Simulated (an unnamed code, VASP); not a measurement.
## One calculation of SnO, two programs

```
CELL_PARAMETERS angstrom
3.80803 0.00000 0.00000
0.00000 4.93413 0.00000
0.00000 0.00000 24.52006
ATOMIC_POSITIONS crystal
Sn 0.00000 0.24309 0.30968
Sn 0.50000 0.78538 0.38003
Sn 0.00000 0.23757 0.46338
Sn 0.50000 0.76243 0.53662
Sn 0.00000 0.21462 0.61997
Sn 0.50000 0.75691 0.69032
O 0.50000 0.02905 0.30880
O 0.00000 0.01838 0.38436
O 0.50000 0.00313 0.46076
O 0.00000 0.99687 0.53924
O 0.50000 0.98162 0.61564
O 0.00000 0.97095 0.69120
```

Alike in both runs: functional r2SCAN; k mesh 9 × 7 × 1; occupations gaussian, width 0.05 eV; no spin polarisation.

The unnamed code relaxed the structure, and its values are those at the end. VASP's run is a single point on that final structure, the one shown.

|  | VASP | unnamed code |
| --- | --- | --- |
| version | VASP 6.6.1 | unnamed code |
| potentials or method | VASP PAW PBE potentials, release 64 (Sn_d, O) | scalar-relativistic, plane waves, PAW |
| plane-wave cutoff (eV) | 520 | 500 |
| valence electrons in the cell | 120 | 120 |

The unnamed code gave:

```
gap on the k mesh at the Fermi level (eV) : 0.86
least direct gap on the mesh (eV)         : 2.12
rms of the force components (eV/Å)        : 0.002
```

Q: What did VASP give for the same quantities?

A: gap on the k mesh at the Fermi level (eV): 0.86; least direct gap on the mesh (eV): 2.10; rms of the force components (eV/Å): 0.060.

VASP's potentials were made for PBE, not for r2SCAN. The functional is the same, so the differences come from potentials, cutoffs and numerics. The unnamed code's warnings: xc potential rough in thin density.

How long it took:

- unnamed code: 29 min of wall time on 1 thread of an AMD EPYC 7R43 (Zen 3), started by `dft run input.yaml --threads 1 --pin off --max-ram 2560MiB --backend cpu --events-out ev --progress --plain --runs-dir out`.

Each run was timed once on a shared host, so it is rough. The unnamed code's time covers its whole relaxation, of 6 steps. The unnamed code was a development build. These times show the scale of the cost.
